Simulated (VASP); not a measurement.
Input of a VASP 6.6.1 run:

File INCAR:

```
PREC     = Accurate       # precision mode
ENCUT    = 500            # plane-wave cutoff, eV
EDIFF    = 1E-6           # SCF threshold, eV
ISMEAR   = -1             # smearing method
SIGMA    = 0.05           # smearing width, eV
LREAL    = F              # projectors in reciprocal space
LASPH    = T              # aspherical terms in the spheres
NELM     = 120            # most SCF steps
ALGO     = Normal         # electronic algorithm
ISIF     = 2              # what is computed and relaxed
LWAVE    = F              # write WAVECAR
LCHARG   = F              # write CHGCAR
GGA      = PS             # functional
NBANDS   = 11             # bands
GGA_COMPAT= F
```

Contents of KPOINTS:

```
regular mesh
0
Gamma
  18 18 18
```

POSCAR

```
Pd
1.0
    0.0000000000      1.9376820530      1.9376820530
    1.9376820530      0.0000000000      1.9376820530
    1.9376820530      1.9376820530      0.0000000000
Pd
1
Direct
    0.0000000000      0.0000000000      0.0000000000
```

Potentials or basis: VASP PAW PBE potentials, release 64 (Pd).

The run is started by

```bash
$ cat potpaw_PBE.64/Pd/POTCAR > POTCAR
$ mpirun -np 1 vasp_std > vasp.out
```

Q: Estimate the pressure.

A: -0.3 GPa.

Q: Estimate the band gap on the k mesh.

A: Zero (bands 5 and 6 overlap by 1.62 eV).

Caveat: the PAW data sets were made with another functional, which shifts forces and pressure a little.

The PBEsol single point behind this took 25 s on one MPI rank of Intel Xeon 8259CL. The host was shared, so the time is rough.
